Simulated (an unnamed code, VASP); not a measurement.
# SrTiO3: VASP beside the unnamed code

```
Sr Ti O
1.0
     7.81056    0.00000    0.00000
     0.00000    7.81056    0.00000
     0.00000    0.00000    7.81056
Sr Ti O
8 8 24
Direct
  0.25000 0.25000 0.25000
  0.25000 0.25000 0.75000
  0.25000 0.75000 0.25000
  0.25000 0.75000 0.75000
  0.75000 0.25000 0.25000
  0.75000 0.25000 0.75000
  0.75000 0.75000 0.25000
  0.75000 0.75000 0.75000
  0.00000 0.00000 0.00000
  0.00000 0.00000 0.50000
  0.00000 0.50000 0.00000
  0.00000 0.50000 0.50000
  0.50000 0.00000 0.00000
  0.50000 0.00000 0.50000
  0.50000 0.50000 0.00000
  0.50000 0.50000 0.50000
  0.25000 0.00000 0.00000
  0.25000 0.00000 0.50000
  0.25000 0.50000 0.00000
  0.25000 0.50000 0.50000
  0.75000 0.00000 0.00000
  0.75000 0.00000 0.50000
  0.75000 0.50000 0.00000
  0.75000 0.50000 0.50000
  0.00000 0.25000 0.00000
  0.00000 0.25000 0.50000
  0.00000 0.75000 0.00000
  0.00000 0.75000 0.50000
  0.50000 0.25000 0.00000
  0.50000 0.25000 0.50000
  0.50000 0.75000 0.00000
  0.50000 0.75000 0.50000
  0.00000 0.00000 0.25000
  0.00000 0.00000 0.75000
  0.00000 0.50000 0.25000
  0.00000 0.50000 0.75000
  0.50000 0.00000 0.25000
  0.50000 0.00000 0.75000
  0.50000 0.50000 0.25000
  0.50000 0.50000 0.75000
```

Alike in both runs: task single point; functional PBE; k mesh 2 × 2 × 2; occupations gaussian, width 0.05 eV; no spin polarisation.

|  | VASP | unnamed code |
| --- | --- | --- |
| version | VASP 6.6.1 | unnamed code |
| potentials or method | VASP PAW PBE potentials, release 64 (Sr_sv, Ti_sv, O) | scalar-relativistic, plane waves, PAW |
| plane-wave cutoff (eV) | 520 | 420 |
| valence electrons in the cell | 320 | 320 |

```csv
,VASP,unnamed code,unnamed code less VASP
gap on the k mesh at the Fermi level (eV),1.84,1.87,+0.031
```

The functional is the same, so the differences come from potentials, cutoffs and numerics.

Time and hardware:

- unnamed code: 11 s of wall time on 4 threads of an Arm Neoverse N1, started by `dft run input.yaml --threads 4 --pin off --max-ram 10240MiB --backend cpu --events-out ev --progress --plain --runs-dir out`.

Each time is that of a single run on a shared host, so it is rough. A time includes anything else that the run computed. The unnamed code was a development build.
